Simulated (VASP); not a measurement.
# GaN (r_r1.b) in VASP: single point with PBE+D4

Aim: the single point of GaN (r_r1.b) with PBE+D4.

Everything below comes from runs of VASP 6.6.1. Logs are shortened: lines on timing, memory, paths and dates and some standing lists are left out, and cuts for length are marked.

### 1 The cell of the first run

The cell holds a slab with vacuum, 2 atoms: a = 3.259 Å, b = 3.259 Å, c = 21.320 Å, α = 90.00°, β = 90.00°, γ = 120.00°.

### 2 Single point, PBE+D4

File INCAR:

```
SYSTEM = GaN
ALGO = Normal ; DIPOL = 0.5 0.5 0.644
EDIFF = 1E-6 ; ENCUT = 520
GGA = PE ; GGA_COMPAT = .FALSE.
IDIPOL = 3 ; ISIF = 2
ISMEAR = 0 ; IVDW = 13
LASPH = .TRUE. ; LCHARG = .FALSE.
LDIPOL = .TRUE. ; LREAL = .FALSE.
LWAVE = .FALSE. ; NBANDS = 16
NELM = 120 ; NELMDL = -8
PREC = Accurate ; SIGMA = 0.04
```

File KPOINTS:

```
k-points
0
G
  12 12 1
  0 0 0
```

File POSCAR:

```
GaN
1.0
    3.2593666349      0.0000000000      0.0000000000
   -1.6296833174      2.8226943061      0.0000000000
    0.0000000000      0.0000000000     21.3200000000
Ga N
1 1
Direct
    0.0000000000      0.0000000000      0.6433000997
    0.3333333333      0.6666666667      0.6454089020
```

Potentials or basis: VASP PAW PBE potentials, release 64 (Ga_d, N).

On the command line:

```sh
> cat potpaw_PBE.64/Ga_d/POTCAR potpaw_PBE.64/N/POTCAR > POTCAR
> mpirun -np 1 vasp_std > vasp.out
```

OUTCAR:

```text
SYSTEM = GaN
   EDIFF = 1E-6
   ENCUT = 520
   GGA = PE
   ISIF = 2
   ISMEAR = 0
   IVDW = 13
   LASPH = .TRUE.
   LREAL = .FALSE.
   NELM = 120
   NELMDL = -8
   PREC = Accurate

 ion  position               nearest neighbor table
   1  0.000  0.000  0.643-   2 1.88   2 1.88   2 1.88
   2  0.333  0.667  0.645-   1 1.88   1 1.88   1 1.88

  LATTYP: Found a hexagonal cell.
 ALAT       =     3.2593666349
 C/A-ratio  =     6.5411481396

  Lattice vectors:

 A1 = (   3.2593666349,   0.0000000000,   0.0000000000)
 A2 = (  -1.6296833174,   2.8226943061,   0.0000000000)
 A3 = (   0.0000000000,   0.0000000000,  21.3200000000)

Analysis of symmetry for initial positions (statically):
=====================================================================
 Subroutine PRICEL returns:
 Original cell was already a primitive cell.

 Routine SETGRP: Setting up the symmetry group for a
 hexagonal supercell.

 Subroutine GETGRP returns: Found  6 space group operations
 (whereof  6 operations were pure point group operations)
 out of a pool of 24 trial point group operations.

The static configuration has the point symmetry C_3v.

Analysis of symmetry for dynamics (positions and initial velocities):
=====================================================================
 Subroutine PRICEL returns:
 Original cell was already a primitive cell.

 Routine SETGRP: Setting up the symmetry group for a
 hexagonal supercell.

 Subroutine GETGRP returns: Found  6 space group operations
 (whereof  6 operations were pure point group operations)
 out of a pool of 24 trial point group operations.

The dynamic configuration has the point symmetry C_3v.

 Subroutine INISYM returns: Found  6 space group operations
 (whereof  6 operations are pure point group operations),
 and found     1 'primitive' translations

----------------------------------------------------------------------------------------

                                     Primitive cell

  volume of cell :     196.1482

  direct lattice vectors                    reciprocal lattice vectors
     3.259366635  0.000000000  0.000000000     0.306808074  0.177135724  0.000000000
    -1.629683317  2.822694306  0.000000000     0.000000000  0.354271448  0.000000000
     0.000000000  0.000000000 21.320000000     0.000000000  0.000000000  0.046904315

  length of vectors
     3.259366635  3.259366635 21.320000000     0.354271448  0.354271448  0.046904315

  position of ions in fractional coordinates (direct lattice)
     0.000000000  0.000000000  0.643300100
     0.333333333  0.666666667  0.645408902

  ion indices of the primitive-cell ions
   primitive index   ion index
                 1           1
                 2           2

----------------------------------------------------------------------------------------

 KPOINTS: k-points

Automatic generation of k-mesh.
 Grid dimensions read from file:
 generate k-points for:   12   12    1

 Generating k-lattice:

  Cartesian coordinates                     Fractional coordinates (reciprocal lattice)
     0.025567340  0.014761310  0.000000000     0.083333333  0.000000000  0.000000000
     0.000000000  0.029522621  0.000000000     0.000000000  0.083333333  0.000000000
     0.000000000  0.000000000  0.046904315     0.000000000  0.000000000  1.000000000

  Length of vectors
     0.029522621  0.029522621  0.046904315

  Shift w.r.t. Gamma in fractional coordinates (k-lattice)
     0.000000000  0.000000000  0.000000000

 Subroutine IBZKPT returns following result:
 ===========================================

 Found     19 irreducible k-points:

 Following reciprocal coordinates:
            Coordinates               Weight
  0.000000  0.000000  0.000000      1.000000
  0.083333  0.000000  0.000000      6.000000
  0.166667 -0.000000  0.000000      6.000000
  0.250000 -0.000000  0.000000      6.000000
  0.333333 -0.000000  0.000000      6.000000
  0.416667  0.000000  0.000000      6.000000
[... 11 lines left out ...]
  0.333333  0.250000  0.000000     12.000000
  0.333333  0.333333  0.000000      2.000000
   k-points           NKPTS =     19   k-points in BZ     NKDIM =     19   number of bands    NBANDS=     16
   number of dos      NEDOS =    301   number of ions     NIONS =      2
   total plane-waves  NPLWV =  92160
   dimension x,y,z NGX =    24 NGY =   24 NGZ =  160
   dimension x,y,z NGXF=    48 NGYF=   48 NGZF=  320
   ions per type =               1   1
   NGX,Y,Z   is equivalent  to a cutoff of  12.24, 12.24, 12.48 a.u.
   NGXF,Y,Z  is equivalent  to a cutoff of  24.48, 24.48, 24.95 a.u.
 SYSTEM =  GaN
   PREC   = accura    normal or accurate (medium, high low for compatibility)
   ISTART =      0    job   : 0-new  1-cont  2-samecut
   ICHARG =      2    charge: 1-file 2-atom 10-const
   ISPIN  =      1    spin polarized calculation?
   LNONCOLLINEAR =      F non collinear calculations
   LSORBIT =      F    spin-orbit coupling
   LASPH  =      T    aspherical Exc in radial PAW
   ENCUT  =  520.0 eV  38.22 Ry    6.18 a.u.   6.06  6.06 39.64*2*pi/ulx,y,z
   NELM   =    120;   NELMIN=  2; NELMDL= -8     # of ELM steps
   EDIFF  = 0.1E-05   stopping-criterion for ELM
   LREAL  =      F    real-space projection
   EDIFFG = 0.1E-04   stopping-criterion for IOM
   NSW    =      0    number of steps for IOM
   IBRION =     -1    ionic relax: 0-MD 1-quasi-New 2-CG
   NFREE  =      0    steps in history (QN), initial steepest desc. (CG)
   ISIF   =      2    stress and relaxation
   ISYM   =      2    0-nonsym 1-usesym 2-fastsym
   POTIM  = 0.5000    time-step for ionic-motion
   TEBEG  =    0.0;   TEEND  =   0.0 temperature during run
   PSTRESS=    0.0 pullay stress
   NELECT =      18.0000    total number of electrons
   NUPDOWN=      -1.0000    fix difference up-down
   EMIN   =  10.00;   EMAX   =-10.00  energy-range for DOS
   EFERMI =   0.00;   METHOD = LEGACY
   ISMEAR =     0;   SIGMA  =   0.04  broadening in eV -4-tet -1-fermi 0-gaus
   EFERMI_NEDOS =   21; number of points for ismear=-14 and -15
   IALGO  =     38    algorithm
   IMIX   =      4    mixing-type and parameters
     AMIX     =   0.40;   BMIX     =  1.00
     AMIX_MAG =   1.60;   BMIX_MAG =  1.00
  volume/ion in A,a.u.               =      98.07       661.84
  Fermi-wavevector in a.u.,A,eV,Ry     =   0.738421  1.395414  7.418796  0.545266
  Thomas-Fermi vector in A             =   1.832340
   LORBIT       =      0    0 simple, 1 ext, 2 COOP (PROOUT), +10 PAW based schemes
   GGA     = PE    functional components
   LHFCALC =     F    Hartree Fock is set to
   AEXX    =    0.0000 exact exchange contribution
   IVDW    =    13    specifies the selected vdW correction
   LEPSILON=     F    determine dielectric tensor
   LRPA    =     F    only Hartree local field effects (RPA)
 non-spin polarized calculation
 Gauss-broadening in eV      SIGMA  =   0.04
  energy-cutoff  :      520.00
  volume of cell :      196.15
 maximum number of plane-waves:      5358
   NGX = 13   NGY = 13   NGZ = 79

 dipolmoment           0.000000      0.000000     -0.000000 electrons x Angstroem

 number of electron      18.0000003 magnetization

 dipolmoment           0.000000      0.000000      0.012941 electrons x Angstroem

 Free energy of the ion-electron system (eV)
  ---------------------------------------------------
  ext. energy  EPLUGINS =         0.00000000
  ---------------------------------------------------
  free energy    TOTEN  =       -11.42769232 eV

  energy without entropy =      -11.42769232  energy(sigma->0) =      -11.42769232

 E-fermi :  -3.9054     XC(G=0):  -2.0501

 val. band max:       -4.1107808924   @ k =   0.3333   0.3333   0.0000
 cond. band min:      -2.2281732097   @ k =   0.0000   0.0000   0.0000
 fundamental gap:      1.8826076827
 Fermi energy:        -3.9053571357

 k-point     1 :       0.0000    0.0000    0.0000
  band No.  band energies     occupation
      1     -19.2090      2.00000
      2     -17.5324      2.00000
      3     -17.5324      2.00000
      4     -17.3498      2.00000
      5     -17.3498      2.00000
      6     -16.6463      2.00000
[... 8 lines left out ...]
     15       2.8901      0.00000
     16       3.2602      0.00000

 k-point     2 :       0.0833    0.0000    0.0000
  band No.  band energies     occupation
      1     -19.1623      2.00000
      2     -17.5377      2.00000
      3     -17.5155      2.00000
      4     -17.3570      2.00000
      5     -17.3509      2.00000
      6     -16.6059      2.00000
[... 8 lines left out ...]
     15       3.0347      0.00000
     16       3.3231      0.00000

 k-point     3 :       0.1667   -0.0000    0.0000
  band No.  band energies     occupation
      1     -19.0394      2.00000
      2     -17.5467      2.00000
      3     -17.4687      2.00000
      4     -17.3763      2.00000
      5     -17.3535      2.00000
      6     -16.4804      2.00000
[... 8 lines left out ...]
     15       3.4375      0.00000
     16       3.5144      0.00000

 k-point     4 :       0.2500   -0.0000    0.0000
  band No.  band energies     occupation
      1     -18.8872      2.00000
      2     -17.5454      2.00000
      3     -17.4043      2.00000
      4     -17.4020      2.00000
      5     -17.3562      2.00000
      6     -16.2587      2.00000
[... 8 lines left out ...]
     15       3.8518      0.00000
     16       3.9546      0.00000
[... 229 lines left out ...]
 k-point    17 :       0.2500    0.2500    0.0000
  band No.  band energies     occupation
      1     -18.6361      2.00000
      2     -17.5489      2.00000
      3     -17.4362      2.00000
      4     -17.3831      2.00000
      5     -17.2845      2.00000
      6     -15.4696      2.00000
[... 8 lines left out ...]
     15       5.2620      0.00000
     16       5.5187      0.00000

 k-point    18 :       0.3333    0.2500    0.0000
  band No.  band energies     occupation
      1     -18.5975      2.00000
      2     -17.5457      2.00000
      3     -17.4393      2.00000
      4     -17.3901      2.00000
      5     -17.2733      2.00000
      6     -15.2442      2.00000
[... 8 lines left out ...]
     15       6.2034      0.00000
     16       6.2547      0.00000

 k-point    19 :       0.3333    0.3333    0.0000
  band No.  band energies     occupation
      1     -18.5804      2.00000
      2     -17.5498      2.00000
      3     -17.4371      2.00000
      4     -17.3961      2.00000
      5     -17.2725      2.00000
      6     -15.1529      2.00000
[... 8 lines left out ...]
     15       6.8764      0.00000
     16       7.1255      0.00000

------------------------ aborting loop because EDIFF is reached ----------------------------------------

 vacuum level on the upper side and lower side of the slab       (xc-potential included)        -0.040        -0.289

  DFT-D4 for vdW energy calculation

  Edisp (eV):   -0.30499

  FORCE on cell =-STRESS in cart. coord.  units (eV):
  Direction    XX          YY          ZZ          XY          YZ          ZX
  --------------------------------------------------------------------------------------
  -------------------------------------------------------------------------------------
  Total      -1.91784    -1.91784    -0.02043    -0.00000     0.00000     0.00000
  in kB     -15.66527   -15.66527    -0.16687    -0.00000     0.00000     0.00000
  external pressure =      -10.50 kB  Pullay stress =        0.00 kB

 VOLUME and BASIS-vectors are now :
 -----------------------------------------------------------------------------
  energy-cutoff  :      520.00
  volume of cell :      196.15
      direct lattice vectors                 reciprocal lattice vectors
     3.259366635  0.000000000  0.000000000     0.306808074  0.177135724  0.000000000
    -1.629683317  2.822694306  0.000000000     0.000000000  0.354271448  0.000000000
     0.000000000  0.000000000 21.320000000     0.000000000  0.000000000  0.046904315

 POSITION                                       TOTAL-FORCE (eV/Angst)
 -----------------------------------------------------------------------------------
      0.00000      0.00000     13.71516         0.000000      0.000000      0.171496
     -0.00000      1.88180     13.76012        -0.000000      0.000000     -0.171496
 -----------------------------------------------------------------------------------
    total drift:                                0.000004     -0.000002      0.000772

  FREE ENERGIE OF THE ION-ELECTRON SYSTEM (eV)
  ---------------------------------------------------
  free  energy   TOTEN  =       -11.7326847719 eV

  energy  without entropy=      -11.7326847719  energy(sigma->0) =      -11.73268477

 vacuum level on the upper side and lower side of the slab         1.191         0.938
```

It took 46 s on 1 thread of Intel Xeon 6975P-C (Granite Rapids), shared host; peak memory 0.3 GiB.

Results:

```
Free energy                : -11.7327 eV
Largest force              : 0.171 eV/Å
Band gap on the k mesh     : 1.88 eV, indirect (least direct gap 2.29 eV)
Dispersion energy per atom : -0.152 eV
```

Forces on the atoms (eV/Å):
```
Ga   0.000  0.000  0.171
N    0.000  0.000 -0.171
```
